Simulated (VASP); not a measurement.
# CoSi2 (fluorite type) (Fm-3m) in VASP: a series of runs

CoSi2 (fluorite type) is run at these levels: LDA; tasks: single point.

Program: VASP 6.6.1. These are calculated values, not measurements. Logs are shortened: lines on timing, memory, paths and dates and some standing lists are left out, and cuts for length are marked.

## Step 1: The cell of the first run

It takes space group Fm-3m (No. 225, cubic). Conventional cell: a = 5.275 Å, b = 5.275 Å, c = 5.275 Å, α = 90.00°, β = 90.00°, γ = 90.00°. Co (site symmetry m-3m) has 8 Si at 2.28 Å within 3.0 Å. Si (site symmetry -43m) has 4 Co at 2.28 Å and 6 Si at 2.64 Å within 3.0 Å.

## Step 2: Single point, LDA

INCAR reads:

```
PREC = Accurate ; ENCUT = 600
EDIFF = 1E-6 ; ISMEAR = -1
SIGMA = 0.1 ; LREAL = F
LASPH = T ; NELM = 120
ALGO = Normal ; ISIF = 2
LWAVE = F ; LCHARG = F
NBANDS = 16 ; GGA_COMPAT = F
```

KPOINTS reads:

```
regular mesh
0
Gamma
  10 10 10
```

POSCAR reads:

```
CoSi2
1.0
    0.0000000000      2.6372520535      2.6372520535
    2.6372520535      0.0000000000      2.6372520535
    2.6372520535      2.6372520535      0.0000000000
Co Si
1 2
Direct
    0.0000000000      0.0000000000      0.0000000000
    0.2500000000      0.2500000000      0.2500000000
    0.7500000000      0.7500000000      0.7500000000
```

Potentials or basis: VASP PAW LDA potentials, release 64 (Co, Si).

The run is started by

```bash
cat potpaw_LDA.64/Co/POTCAR potpaw_LDA.64/Si/POTCAR > POTCAR
mpirun -np 1 vasp_std > vasp.out
```

OUTCAR:

```text
PREC = Accurate
   ENCUT = 600
   EDIFF = 1E-6
   ISMEAR = -1
   LREAL = F
   LASPH = T
   NELM = 120
   ISIF = 2

 ion  position               nearest neighbor table
   1  0.000  0.000  0.000-   3 2.28   3 2.28   3 2.28   2 2.28   3 2.28   2 2.28   2 2.28   2 2.28

   2  0.250  0.250  0.250-   1 2.28   1 2.28   1 2.28   1 2.28   3 2.64   3 2.64   3 2.64   3 2.64
                             3 2.64   3 2.64
   3  0.750  0.750  0.750-   1 2.28   1 2.28   1 2.28   1 2.28   2 2.64   2 2.64   2 2.64   2 2.64
                             2 2.64   2 2.64

  LATTYP: Found a face centered cubic cell.
 ALAT       =     5.2745041070

  Lattice vectors:

 A1 = (   0.0000000000,   2.6372520535,   2.6372520535)
 A2 = (   2.6372520535,   0.0000000000,   2.6372520535)
 A3 = (   2.6372520535,   2.6372520535,   0.0000000000)

Analysis of symmetry for initial positions (statically):
=====================================================================
 Subroutine PRICEL returns:
 Original cell was already a primitive cell.

 Routine SETGRP: Setting up the symmetry group for a
 face centered cubic supercell.

 Subroutine GETGRP returns: Found 48 space group operations
 (whereof 48 operations were pure point group operations)
 out of a pool of 48 trial point group operations.

The static configuration has the point symmetry O_h .

Analysis of symmetry for dynamics (positions and initial velocities):
=====================================================================
 Subroutine PRICEL returns:
 Original cell was already a primitive cell.

 Routine SETGRP: Setting up the symmetry group for a
 face centered cubic supercell.

 Subroutine GETGRP returns: Found 48 space group operations
 (whereof 48 operations were pure point group operations)
 out of a pool of 48 trial point group operations.

The dynamic configuration has the point symmetry O_h .

 Subroutine INISYM returns: Found 48 space group operations
 (whereof 48 operations are pure point group operations),
 and found     1 'primitive' translations

----------------------------------------------------------------------------------------

                                     Primitive cell

  volume of cell :      36.6847

  direct lattice vectors                    reciprocal lattice vectors
     0.000000000  2.637252054  2.637252054    -0.189591283  0.189591283  0.189591283
[... 88 lines left out ...]
   EDIFF  = 0.1E-05   stopping-criterion for ELM
   LREAL  =      F    real-space projection
   EDIFFG = 0.1E-04   stopping-criterion for IOM
   NSW    =      0    number of steps for IOM
   IBRION =     -1    ionic relax: 0-MD 1-quasi-New 2-CG
   NFREE  =      0    steps in history (QN), initial steepest desc. (CG)
   ISIF   =      2    stress and relaxation
   ISYM   =      2    0-nonsym 1-usesym 2-fastsym
   POTIM  = 0.5000    time-step for ionic-motion
   TEBEG  =    0.0;   TEEND  =   0.0 temperature during run
   PSTRESS=    0.0 pullay stress
   NELECT =      17.0000    total number of electrons
   NUPDOWN=      -1.0000    fix difference up-down
   EMIN   =  10.00;   EMAX   =-10.00  energy-range for DOS
   EFERMI =   0.00;   METHOD = LEGACY
   ISMEAR =    -1;   SIGMA  =   0.10  broadening in eV -4-tet -1-fermi 0-gaus
   EFERMI_NEDOS =   21; number of points for ismear=-14 and -15
   IALGO  =     38    algorithm
   IMIX   =      4    mixing-type and parameters
     AMIX     =   0.40;   BMIX     =  1.00
     AMIX_MAG =   1.60;   BMIX_MAG =  1.00
  volume/ion in A,a.u.               =      12.23        82.52
  Fermi-wavevector in a.u.,A,eV,Ry     =   1.266863  2.394023 21.836544  1.604941
  Thomas-Fermi vector in A             =   2.400041
   LORBIT       =      0    0 simple, 1 ext, 2 COOP (PROOUT), +10 PAW based schemes
   GGA     = CA    functional components
   LHFCALC =     F    Hartree Fock is set to
   AEXX    =    0.0000 exact exchange contribution
   IVDW    =     0    specifies the selected vdW correction
   LEPSILON=     F    determine dielectric tensor
   LRPA    =     F    only Hartree local field effects (RPA)
 non-spin polarized calculation
  energy-cutoff  :      600.00
  volume of cell :       36.68
 maximum number of plane-waves:      1243
 NGX is ok and might be reduce to    30

 number of electron      16.9999996 magnetization

 Free energy of the ion-electron system (eV)
  ---------------------------------------------------
  ext. energy  EPLUGINS =         0.00000000
  ---------------------------------------------------
  free energy    TOTEN  =       -21.94543816 eV

  energy without entropy =      -21.91223094  energy(sigma->0) =      -21.92883455

 E-fermi :  10.6449     XC(G=0): -12.1196

 val. band max:       10.5796177809   @ k =   0.4000   0.0000   0.0000
 cond. band min:      10.6568598337   @ k =  -0.2000   0.3000   0.1000
 fundamental gap:      0.0772420528
 Fermi energy:        10.6449436846

 k-point     1 :       0.0000    0.0000    0.0000
  band No.  band energies     occupation
      1      -2.7991      2.00000
      2       6.3260      2.00000
      3       6.3260      2.00000
      4       6.3260      2.00000
      5       8.5616      2.00000
      6       8.5616      2.00000
[... 433 lines left out ...]
      3       5.4988      2.00000
      4       6.6445      2.00000
      5       6.6680      2.00000
      6       8.7441      2.00000
[... 8 lines left out ...]
     15      20.7618      0.00000
     16      22.8110      0.00000

 [... further k-points ...]

------------------------ aborting loop because EDIFF is reached ----------------------------------------

  FORCE on cell =-STRESS in cart. coord.  units (eV):
  Direction    XX          YY          ZZ          XY          YZ          ZX
  --------------------------------------------------------------------------------------
  -------------------------------------------------------------------------------------
  Total        0.0477177      0.0477177      0.0477177     -0.0000000      0.0000000     -0.0000000
  in kB        2.0840350      2.0840350      2.0840350     -0.0000000      0.0000000     -0.0000000
  external PRESSURE =       2.0840350 kB  Pullay stress =       0.0000000 kB

 VOLUME and BASIS-vectors are now :
 -----------------------------------------------------------------------------
  energy-cutoff  :      600.00
  volume of cell :       36.68
      direct lattice vectors                 reciprocal lattice vectors
     0.000000000  2.637252054  2.637252054    -0.189591283  0.189591283  0.189591283
     2.637252054  0.000000000  2.637252054     0.189591283 -0.189591283  0.189591283
     2.637252054  2.637252054  0.000000000     0.189591283  0.189591283 -0.189591283

 POSITION                                       TOTAL-FORCE (eV/Angst)
 -----------------------------------------------------------------------------------
      0.00000      0.00000      0.00000        -0.000000     -0.000000      0.000000
      1.31863      1.31863      1.31863         0.000000      0.000000      0.000000
      3.95588      3.95588      3.95588        -0.000000     -0.000000     -0.000000
 -----------------------------------------------------------------------------------
    total drift:                                0.000000     -0.000000     -0.000000

  FREE ENERGIE OF THE ION-ELECTRON SYSTEM (eV)
  ---------------------------------------------------
  free  energy   TOTEN  =       -21.9454381649 eV

  energy  without entropy=      -21.9122309392  energy(sigma->0) =      -21.92883455
```

Run time: 40 s. Hardware: 1 thread of Intel Xeon 8481C, shared host; peak memory 0.17 GiB.

Results:

- Free energy: -21.9454 eV
- Pressure: 0.2 GPa
- Band gap on the k mesh: zero (an odd number of electrons rules out a gap without spin polarisation)

Levels at points of the mesh, in eV from the Fermi level:
```tsv
k point	band 7	band 8	band 9	band 10	band 11	band 12
(0.00, 0.00, 0.00)	1.12	3.47	3.47	3.47	3.58	3.58
(0.50, 0.00, 0.00)	-1.79	-0.48	-0.48	2.77	3.55	3.55
(0.50, 0.50, 0.00)	-2.15	-2.07	-1.46	1.72	2.93	8.65
```

Caveat: an odd number of electrons without spin polarisation forces a metal; a magnetic or distorted state may lie lower. Spin polarisation is off, so any magnetic state and its effect on volume and gap are missing.

## Step 3: Single point, LDA (9.78 Å³/atom)

This run uses another cell than the first one, of 9.78 Å³/atom.

INCAR reads:

```
  ALGO = Normal
  EDIFF = 1E-6
  ENCUT = 600
  GGA_COMPAT = F
  ISIF = 2
  ISMEAR = -1
  LASPH = T
  LCHARG = F
  LREAL = F
  LWAVE = F
  NBANDS = 16
  NELM = 120
  PREC = Accurate
  SIGMA = 0.1
```

KPOINTS reads:

```
k-points
0
Gamma
  10 10 10
```

POSCAR reads:

```
CoSi2
1.0
    0.0000000000      2.4482079366      2.4482079366
    2.4482079366      0.0000000000      2.4482079366
    2.4482079366      2.4482079366      0.0000000000
Co Si
1 2
Direct
    0.0000000000      0.0000000000      0.0000000000
    0.2500000000      0.2500000000      0.2500000000
    0.7500000000      0.7500000000      0.7500000000
```

Potentials or basis: VASP PAW LDA potentials, release 64 (Co, Si).

The run is started by

```bash
cat potpaw_LDA.64/Co/POTCAR potpaw_LDA.64/Si/POTCAR > POTCAR
mpirun -np 1 vasp_std > vasp.out
```

OUTCAR:

```text
EDIFF = 1E-6
   ENCUT = 600
   ISIF = 2
   ISMEAR = -1
   LASPH = T
   LREAL = F
   NELM = 120
   PREC = Accurate

 ion  position               nearest neighbor table
   1  0.000  0.000  0.000-   2 2.12   3 2.12   3 2.12   3 2.12   3 2.12   2 2.12   2 2.12   2 2.12

   2  0.250  0.250  0.250-   1 2.12   1 2.12   1 2.12   1 2.12   3 2.45   3 2.45   3 2.45   3 2.45
                             3 2.45   3 2.45
   3  0.750  0.750  0.750-   1 2.12   1 2.12   1 2.12   1 2.12   2 2.45   2 2.45   2 2.45   2 2.45
                             2 2.45   2 2.45

  LATTYP: Found a face centered cubic cell.
 ALAT       =     4.8964158732

  Lattice vectors:

 A1 = (   0.0000000000,   2.4482079366,   2.4482079366)
 A2 = (   2.4482079366,   0.0000000000,   2.4482079366)
 A3 = (   2.4482079366,   2.4482079366,   0.0000000000)

Analysis of symmetry for initial positions (statically):
=====================================================================
 Subroutine PRICEL returns:
 Original cell was already a primitive cell.

 Routine SETGRP: Setting up the symmetry group for a
 face centered cubic supercell.

 Subroutine GETGRP returns: Found 48 space group operations
 (whereof 48 operations were pure point group operations)
 out of a pool of 48 trial point group operations.

The static configuration has the point symmetry O_h .

Analysis of symmetry for dynamics (positions and initial velocities):
=====================================================================
 Subroutine PRICEL returns:
 Original cell was already a primitive cell.

 Routine SETGRP: Setting up the symmetry group for a
 face centered cubic supercell.

 Subroutine GETGRP returns: Found 48 space group operations
 (whereof 48 operations were pure point group operations)
 out of a pool of 48 trial point group operations.

The dynamic configuration has the point symmetry O_h .

 Subroutine INISYM returns: Found 48 space group operations
 (whereof 48 operations are pure point group operations),
 and found     1 'primitive' translations

----------------------------------------------------------------------------------------

                                     Primitive cell

  volume of cell :      29.3478

  direct lattice vectors                    reciprocal lattice vectors
     0.000000000  2.448207937  2.448207937    -0.204231018  0.204231018  0.204231018
     2.448207937  0.000000000  2.448207937     0.204231018 -0.204231018  0.204231018
     2.448207937  2.448207937  0.000000000     0.204231018  0.204231018 -0.204231018

  length of vectors
     3.462288867  3.462288867  3.462288867     0.353738500  0.353738500  0.353738500

  position of ions in fractional coordinates (direct lattice)
     0.000000000  0.000000000  0.000000000
     0.250000000  0.250000000  0.250000000
     0.750000000  0.750000000  0.750000000

  ion indices of the primitive-cell ions
   primitive index   ion index
                 1           1
                 2           2
                 3           3

----------------------------------------------------------------------------------------

 KPOINTS: k-points

Automatic generation of k-mesh.
 Grid dimensions read from file:
 generate k-points for:   10   10   10

 Generating k-lattice:

  Cartesian coordinates                     Fractional coordinates (reciprocal lattice)
    -0.020423102  0.020423102  0.020423102     0.100000000  0.000000000  0.000000000
     0.020423102 -0.020423102  0.020423102     0.000000000  0.100000000  0.000000000
     0.020423102  0.020423102 -0.020423102     0.000000000  0.000000000  0.100000000

  Length of vectors
     0.035373850  0.035373850  0.035373850

  Shift w.r.t. Gamma in fractional coordinates (k-lattice)
     0.000000000  0.000000000  0.000000000

 Subroutine IBZKPT returns following result:
 ===========================================

 Found     47 irreducible k-points:

 Following reciprocal coordinates:
            Coordinates               Weight
  0.000000  0.000000  0.000000      1.000000
  0.100000  0.000000  0.000000      8.000000
  0.200000  0.000000  0.000000      8.000000
  0.300000  0.000000  0.000000      8.000000
  0.400000  0.000000  0.000000      8.000000
  0.500000  0.000000  0.000000      4.000000
[... 16 lines left out ...]
  0.300000  0.300000  0.000000      6.000000
  0.400000  0.300000  0.000000     24.000000
 [... further k-points ...]
   k-points           NKPTS =     47   k-points in BZ     NKDIM =     47   number of bands    NBANDS=     16
   number of dos      NEDOS =    301   number of ions     NIONS =      3
   total plane-waves  NPLWV =  21952
   dimension x,y,z NGX =    28 NGY =   28 NGZ =   28
   dimension x,y,z NGXF=    56 NGYF=   56 NGZF=   56
   ions per type =               1   2
   NGX,Y,Z   is equivalent  to a cutoff of  13.44, 13.44, 13.44 a.u.
   NGXF,Y,Z  is equivalent  to a cutoff of  26.89, 26.89, 26.89 a.u.
 SYSTEM =  unknown system
   PREC   = accura    normal or accurate (medium, high low for compatibility)
   ISTART =      0    job   : 0-new  1-cont  2-samecut
   ICHARG =      2    charge: 1-file 2-atom 10-const
   ISPIN  =      1    spin polarized calculation?
   LNONCOLLINEAR =      F non collinear calculations
   LSORBIT =      F    spin-orbit coupling
   LASPH  =      T    aspherical Exc in radial PAW
   ENCUT  =  600.0 eV  44.10 Ry    6.64 a.u.   6.92  6.92  6.92*2*pi/ulx,y,z
   NELM   =    120;   NELMIN=  2; NELMDL= -5     # of ELM steps
   EDIFF  = 0.1E-05   stopping-criterion for ELM
   LREAL  =      F    real-space projection
   EDIFFG = 0.1E-04   stopping-criterion for IOM
   NSW    =      0    number of steps for IOM
   IBRION =     -1    ionic relax: 0-MD 1-quasi-New 2-CG
   NFREE  =      0    steps in history (QN), initial steepest desc. (CG)
   ISIF   =      2    stress and relaxation
   ISYM   =      2    0-nonsym 1-usesym 2-fastsym
   POTIM  = 0.5000    time-step for ionic-motion
   TEBEG  =    0.0;   TEEND  =   0.0 temperature during run
   PSTRESS=    0.0 pullay stress
   NELECT =      17.0000    total number of electrons
   NUPDOWN=      -1.0000    fix difference up-down
   EMIN   =  10.00;   EMAX   =-10.00  energy-range for DOS
   EFERMI =   0.00;   METHOD = LEGACY
   ISMEAR =    -1;   SIGMA  =   0.10  broadening in eV -4-tet -1-fermi 0-gaus
   EFERMI_NEDOS =   21; number of points for ismear=-14 and -15
   IALGO  =     38    algorithm
   IMIX   =      4    mixing-type and parameters
     AMIX     =   0.40;   BMIX     =  1.00
     AMIX_MAG =   1.60;   BMIX_MAG =  1.00
  volume/ion in A,a.u.               =       9.78        66.02
  Fermi-wavevector in a.u.,A,eV,Ry     =   1.364686  2.578883 25.339065  1.862369
  Thomas-Fermi vector in A             =   2.490980
   LORBIT       =      0    0 simple, 1 ext, 2 COOP (PROOUT), +10 PAW based schemes
   GGA     = CA    functional components
   LHFCALC =     F    Hartree Fock is set to
   AEXX    =    0.0000 exact exchange contribution
   IVDW    =     0    specifies the selected vdW correction
   LEPSILON=     F    determine dielectric tensor
   LRPA    =     F    only Hartree local field effects (RPA)
 non-spin polarized calculation
  energy-cutoff  :      600.00
  volume of cell :       29.35
 maximum number of plane-waves:       991
   NGX = 13   NGY = 13   NGZ = 13

 number of electron      16.9999995 magnetization

 Free energy of the ion-electron system (eV)
  ---------------------------------------------------
  ext. energy  EPLUGINS =         0.00000000
  ---------------------------------------------------
  free energy    TOTEN  =       -20.53329498 eV

  energy without entropy =      -20.50708193  energy(sigma->0) =      -20.52018845

 E-fermi :  14.1369     XC(G=0): -13.1825

 val. band max:       14.0508116049   @ k =   0.4000   0.0000   0.0000
 cond. band min:      14.1739415906   @ k =  -0.2000   0.3000   0.1000
 fundamental gap:      0.1231299856
 Fermi energy:        14.1368576016

 k-point     1 :       0.0000    0.0000    0.0000
  band No.  band energies     occupation
      1      -1.2025      2.00000
      2       8.6306      2.00000
      3       8.6306      2.00000
      4       8.6306      2.00000
      5      11.0878      2.00000
      6      11.0878      2.00000
[... 433 lines left out ...]
      3       7.8182      2.00000
      4       9.2357      2.00000
      5       9.2597      2.00000
      6      11.6099      2.00000
[... 8 lines left out ...]
     15      25.4266      0.00000
     16      27.8111      0.00000

 [... further k-points ...]

------------------------ aborting loop because EDIFF is reached ----------------------------------------

  FORCE on cell =-STRESS in cart. coord.  units (eV):
  Direction    XX          YY          ZZ          XY          YZ          ZX
  --------------------------------------------------------------------------------------
  -------------------------------------------------------------------------------------
  Total       13.6904000     13.6904000     13.6904000      0.0000000      0.0000000     -0.0000000
  in kB      747.3978092    747.3978092    747.3978092      0.0000000      0.0000000     -0.0000000
  external PRESSURE =     747.3978092 kB  Pullay stress =       0.0000000 kB

 VOLUME and BASIS-vectors are now :
 -----------------------------------------------------------------------------
  energy-cutoff  :      600.00
  volume of cell :       29.35
      direct lattice vectors                 reciprocal lattice vectors
     0.000000000  2.448207937  2.448207937    -0.204231018  0.204231018  0.204231018
     2.448207937  0.000000000  2.448207937     0.204231018 -0.204231018  0.204231018
     2.448207937  2.448207937  0.000000000     0.204231018  0.204231018 -0.204231018

 POSITION                                       TOTAL-FORCE (eV/Angst)
 -----------------------------------------------------------------------------------
      0.00000      0.00000      0.00000        -0.000000     -0.000000      0.000000
      1.22410      1.22410      1.22410         0.000000      0.000000      0.000000
      3.67231      3.67231      3.67231        -0.000000     -0.000000     -0.000000
 -----------------------------------------------------------------------------------
    total drift:                               -0.000000     -0.000000      0.000000

  FREE ENERGIE OF THE ION-ELECTRON SYSTEM (eV)
  ---------------------------------------------------
  free  energy   TOTEN  =       -20.5332949839 eV

  energy  without entropy=      -20.5070819251  energy(sigma->0) =      -20.52018845
```

Wall time 13 s (1 thread of Intel Xeon 8481C, shared host); peak memory 0.16 GiB.

What came out:

* Free energy: -20.5333 eV
* Pressure: 74.7 GPa
* Band gap on the k mesh: zero (an odd number of electrons rules out a gap without spin polarisation)

Caveat: the cell stands under pressure; an odd number of electrons without spin polarisation forces a metal; a magnetic or distorted state may lie lower.

The gap in the log of VASP goes by the Fermi energy; the results here count the filled bands.